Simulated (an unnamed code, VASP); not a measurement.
**Os: VASP beside the unnamed code**

```
Os
1.0
    -1.55590    1.55590    1.55590
     1.55590   -1.55590    1.55590
     1.55590    1.55590   -1.55590
Os
1
Cartesian
  0.0000 0.0000 0.0000
```

Alike in both runs: task single point; functional r2SCAN; k mesh 16 × 16 × 16; occupations fermi-dirac, width 0.1 eV; no spin polarisation.

|  | VASP | unnamed code |
| --- | --- | --- |
| version | VASP 6.6.1 | unnamed code |
| potentials or method | VASP PAW PBE potentials, release 64 (Os) | plane waves (500 eV) with PAW, scalar-relativistic |
| plane-wave cutoff (eV) | 520 | 500 |
| valence electrons in the cell | 8 | 16 |

```csv
,VASP,unnamed code,unnamed code less VASP
pressure (GPa),-12.7,-13.4,-0.75
```

VASP's potentials were made for PBE, not for r2SCAN. VASP's potentials hold 8 valence electrons a cell and the unnamed code's 16, so a difference there can come from the potentials and not from the codes.

Neither program's run includes spin-orbit coupling.

Run times:

- unnamed code: 5.5 s of wall time on 1 thread of an Intel Xeon Platinum 8259CL (Skylake/Cascade Lake), started by `dft run input.yaml --threads 1 --pin off --max-ram 3584MiB --backend cpu --events-out ev --progress --plain --runs-dir out`.

Each time is that of a single run on a host shared with other jobs, which can slow it. A time includes anything else that the run computed. The unnamed code was a development build. These times show the scale of the cost.
